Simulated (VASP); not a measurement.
Crystal: MoS2.

```
Mo S
1.0
     3.17302    0.00000    0.00000
    -1.58651    2.74792    0.00000
     0.00000    0.00000   12.43590
Mo S
2 4
Cartesian
  0.0000 1.8319 3.1090
  1.5865 0.9160 9.3269
  1.5865 0.9160 4.6647
  1.5865 0.9160 1.5532
  0.0000 1.8319 10.8826
  0.0000 1.8319 7.7712
```

Program: VASP 6.6.1. Alike in all runs: task single point; potentials or basis VASP PAW PBE potentials, release 64 (Mo_sv, S); no spin polarisation; cell as given; cutoff (eV) 520.

Problem. Order these runs on this cell by their band gap on the k mesh, lowest first.
A. level r2SCANh; k mesh 6 × 6 × 2; smearing gaussian 0.01 eV; grid for exact exchange (PRECFOCK) Fast; share of exact exchange 0.1
B. level PBE; k mesh 12 × 12 × 2; smearing fermi-dirac 0.02 eV
C. level PBE0; k mesh 6 × 6 × 2; smearing gaussian 0.01 eV; grid for exact exchange (PRECFOCK) Fast; share of exact exchange 0.25

Solution. B (0.95 eV), A (1.54 eV), C (2.19 eV).

A k mesh can miss the band edges.

Timing: 3 timed runs behind this (inputs of 6 atoms) needed 3.4 to 17 min of wall time each, on 1 to 4 MPI ranks of Intel Xeon 6975P-C (Granite Rapids) or virtual AMD Turin. The hosts were shared, so the times are rough.
